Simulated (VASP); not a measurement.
Runs of VASP 6.6.1 on Cr. The structure is that of space group Im-3m (No. 229), or close to it. The cells are those of the table. 

| task | potentials or basis | cell | k mesh | cutoff (eV) | second run | gap on the mesh (eV) | pressure (GPa) |
| --- | --- | --- | --- | --- | --- | --- | --- |
| single point | VASP PAW PBE potentials, release 64 (Cr_sv) | a = 2.466 Å, angles 109.5°, 1 atom | 20 × 20 × 20 | 600 | valence_matched | none | (a) |
| single point | VASP PAW PBE potentials, release 64 (Cr_pv) | a = 2.468 Å, angles 109.5°, 1 atom | 10 × 10 × 10 | 500 | - | none | -0.7 |
| relaxation of cell and atoms | VASP PAW PBE potentials, release 64 (Cr_pv) | relaxed from a = 2.468 Å, angles 109.5°, 1 atom | 20 × 20 × 20 | 600 | - | none | 0.0 |
| single point | VASP PAW PBE potentials, release 64 (Cr_pv) | a = 2.466 Å, angles 109.5°, 1 atom | 20 × 20 × 20 | 520 | - | none | -1.1 |

Alike in all rows: level PBE; no spin polarisation; smearing gaussian 0.1 eV.

Fill in the values left out.

(a) -3.1.

Caveats: the run has no spin polarisation.

A gap of «none» marks levels without a gap at the run's occupations.

The runs don't all hold the same shells in valence.

Wall-clock times: PBE single point (3 runs), 4.6 to 16 s each; PBE cell relaxation, 36 s. They ran on one MPI rank of Intel Xeon 6975P-C (Granite Rapids) or Intel Xeon Platinum 8375C (Ice Lake). Launch command: `mpirun -np 1 vasp_std > vasp.out`. The times give a sense of scale, and aren't a controlled comparison. The hosts were shared with other jobs, which can slow a run.
